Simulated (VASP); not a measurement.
The system is AlN.

```
CELL_PARAMETERS angstrom
3.10669 0.00000 0.00000
-1.55335 2.69048 0.00000
0.00000 0.00000 4.97859
ATOMIC_POSITIONS crystal
Al 0.33333 0.66667 0.99920
Al 0.66667 0.33333 0.49920
N 0.33333 0.66667 0.38080
N 0.66667 0.33333 0.88080
```

Program: VASP 6.6.1. Alike in all runs: task single point; potentials or basis VASP PAW PBE potentials, release 64 (Al, N); no spin polarisation; cell as given; k mesh 6 × 6 × 2; cutoff (eV) 520; smearing gaussian 0.01 eV.

Problem. Order these runs on this cell by their pressure, lowest first.
A. level PBE-based screened hybrid with 10 % exact exchange; share of exact exchange 0.1; screening parameter 0.1 1/Å
B. level HSE06; share of exact exchange 0.25; screening parameter 0.2079 1/Å
C. level PBE-based screened hybrid with 50 % exact exchange; share of exact exchange 0.5; screening parameter 0.1 1/Å

Solution. C (-6.4 GPa), B (-0.9 GPa), A (2.2 GPa).

Caveats: all runs use coarse meshes; the PAW data sets were made with another functional, which shifts forces and pressure a little.

Time and hardware: 3 timed runs behind this (inputs of 4 atoms) took 6.1 to 8.7 min of wall time each, on one MPI rank of Intel Xeon Platinum 8488C (Sapphire Rapids). For example: HSE06 single point, 6.8 min. Launch command: `mpirun -np 1 vasp_std > vasp.out`. The hosts were shared, so the times are rough.
